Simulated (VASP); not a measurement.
## CoSi: single point with PBEsol

The system is CoSi.

```
CELL_PARAMETERS angstrom
4.25425 0.00000 0.00000
0.00000 4.25425 0.00000
0.00000 0.00000 4.38583
ATOMIC_POSITIONS crystal
Co 0.14564 0.14564 0.14564
Co 0.35436 0.85436 0.64564
Co 0.64564 0.35436 0.85436
Co 0.85436 0.64564 0.35436
Si 0.84333 0.84333 0.84333
Si 0.65667 0.15667 0.34333
Si 0.34333 0.65667 0.15667
Si 0.15667 0.34333 0.65667
```

This cell differs from its parent crystal: strain -0.030 along x and y, +0.000 along z.

```json
{
 "Program": "VASP 6.6.1",
 "Task": "single point",
 "Functional": "PBEsol",
 "Potentials or basis": "VASP PAW PBE potentials, release 64 (Co, Si)",
 "Cutoff": "520 eV",
 "k mesh": "10 × 10 × 10",
 "Occupations": "gaussian, width 0.15 eV",
 "Spin": "no spin polarisation",
 "Dipole correction": "no",
 "Further INCAR settings": "ALGO = Normal; EDIFF = 1e-06; NBANDS = 36"
}
```

```
Pressure               : 17.8 GPa
Largest force          : 0.159 eV/Å
Band gap on the k mesh : zero (bands 26 and 27 overlap by 0.25 eV)
```

Forces on the atoms (eV/Å):
```
Co   0.109  0.113  0.022
Co  -0.109 -0.113  0.022
Co   0.109 -0.113 -0.022
Co  -0.109  0.113 -0.022
Si   0.104  0.049  0.012
Si  -0.104 -0.049  0.012
Si   0.104 -0.049 -0.012
Si  -0.104  0.049 -0.012
```

Stress tensor (GPa, compression positive):
```
20.85  0.00  0.00
 0.00 21.02  0.00
 0.00  0.00 11.44
```

Levels at points of the mesh, in eV from the Fermi level:
```
           k point  band 24  band 25  band 26  band 27  band 28  band 29
(0.00, 0.00, 0.00)    -0.90    -0.05    -0.05    -0.02     2.87     2.92
(0.50, 0.00, 0.00)    -0.79    -0.59    -0.59     1.16     1.16     1.66
(0.00, 0.50, 0.00)    -0.80    -0.60    -0.60     0.99     0.99     1.83
(0.50, 0.50, 0.00)    -1.25    -0.10    -0.10     0.58     0.58     2.26
(0.00, 0.00, 0.50)    -0.72    -0.57    -0.57     1.11     1.11     1.85
(0.50, 0.00, 0.50)    -1.14    -0.08    -0.08     0.71     0.71     2.37
(0.00, 0.50, 0.50)    -1.14    -0.07    -0.07     0.69     0.69     2.41
(0.50, 0.50, 0.50)    -1.43    -0.28    -0.28    -0.28    -0.28     5.87
```

Wall time 11 min on 1 thread of Intel Xeon 8259CL, on a shared host, peak memory 0.54 GiB.

Caveat: the cell differs from its parent crystal (strain -0.030 along x and y, +0.000 along z); the cell stands under pressure; the PAW data sets were made with another functional, which shifts forces and pressure a little; the run has no spin polarisation. Spin polarisation is off, so any magnetic state and its effect on volume and gap are missing.
